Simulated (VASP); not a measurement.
AlN:

```
CELL_PARAMETERS angstrom
0.00000 2.18480 2.18480
2.18480 0.00000 2.18480
2.18480 2.18480 0.00000
ATOMIC_POSITIONS crystal
Al 0.00000 0.00000 0.00000
N 0.75000 0.75000 0.75000
```

Base run:

- Program: VASP 6.6.1
- Functional: r2SCAN
- Potentials or basis: VASP PAW PBE potentials, release 64 (Al, N)
- Cutoff: 660 eV
- k mesh: 9 × 9 × 9
- Occupations: gaussian, width 0.01 eV
- Spin: no spin polarisation

Its results: band gap on the k mesh 4.12 eV (least direct gap 4.88 eV); pressure -0.3 GPa.

Question: The run is repeated on the same cell with these changes: k mesh from 9 × 9 × 9 to 7 × 7 × 7. What comes out?

Answer: Band gap on the k mesh 4.24 eV (least direct gap 4.88 eV); pressure -0.3 GPa.

Caveats: the PAW data sets were made with another functional, which shifts forces and pressure a little; an odd mesh through Γ misses points on the zone boundary, where band edges can lie.

Run times: of two timed runs behind this (r2SCAN single point; inputs of 2 atoms), the shorter needed 31 s of wall time and the longer 45 s, on one MPI rank of Intel Xeon 8259CL. Launch command: `mpirun -np 1 vasp_std > vasp.out`. The hosts were shared with other jobs.
